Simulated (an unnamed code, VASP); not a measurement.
**MnO in VASP and in the unnamed code**

The input INCAR:

```
PREC = Accurate
ENCUT = 600
EDIFF = 1E-6
ISMEAR = 0
SIGMA = 0.1
LREAL = F
LASPH = T
NELM = 150
ALGO = Normal
ISIF = 3
LWAVE = F
LCHARG = F
ISPIN = 2
MAGMOM = 4.38 0.24
LORBIT = 11
LMAXMIX = 4
GGA = PE
IBRION = 2
NSW = 80
EDIFFG = -0.01
```

Contents of KPOINTS:

```
Automatic mesh
0
Gamma
  16 16 16
```

Contents of POSCAR:

```
MnO
1.0
    0.0000000000      2.4027798349      2.4027798349
    2.4027798349      0.0000000000      2.4027798349
    2.4027798349      2.4027798349      0.0000000000
Mn O
1 1
Direct
    0.0000000000      0.0000000000      0.0000000000
    0.7500000000      0.7500000000      0.7500000000
```

Input for the unnamed code:

```yaml
crystal:
  lattice:
    - [0.0, 2.4027798349, 2.4027798349]
    - [2.4027798349, 0.0, 2.4027798349]
    - [2.4027798349, 2.4027798349, 0.0]
  atoms:
    - { symbol: Mn, position: [0.0, 0.0, 0.0], spin: 4.38 }
    - { symbol: O, position: [0.75, 0.75, 0.75], spin: 0.24 }
basis:
  ecutwfc: 420
kpoints:
  mp_grid: { grid: [16, 16, 16] }
hamiltonian:
  xc: pbe
scf:
  occupations: { method: gaussian, width: 0.1 }
output:
  forces: true
  stress: true
  eigenvalues: true
  populations: true
magnetization:
  spin_polarized: true
relax:
  adjacent_minimum: "off"
  f_tol: 0.01
  max_steps: 60
  cell: { stress_tol: 0.1 }
```

Alike in both runs: task relaxation of cell and atoms; functional PBE; k mesh 16 × 16 × 16; occupations gaussian, width 0.1 eV; collinear spin.

|  | VASP | unnamed code |
| --- | --- | --- |
| version | VASP 6.6.1 | unnamed code |
| potentials or method | VASP PAW PBE potentials, release 64 (Mn_pv, O) | scalar-relativistic, plane waves, PAW |
| plane-wave cutoff (eV) | 600 | 420 |
| valence electrons in the cell | 19 | 21 |

|  | VASP | unnamed code | unnamed code less VASP |
| --- | --- | --- | --- |
| gap on the k mesh at the Fermi level, each at its own relaxed structure (eV) | none | none | - |
| net moment per atom (μB) | 2.50 | 2.50 | 0.000 |
| size of the moment on the site where the two differ most (μB) | 4.43 | 3.98 | -0.447 |
| relaxed volume (Å³/atom) | 13.86 | 13.83 | -0.027 |
| relaxed length of the cell vector where the two differ most in proportion (Å) | 3.397 | 3.395 | -0.0022 |

Site moments also hang on the region over which each program counts them. A gap of «none» marks a metal or a gap that the smearing closes. VASP's potentials hold 19 valence electrons a cell and the unnamed code's 21, so a difference there can come from the potentials and not from the codes.
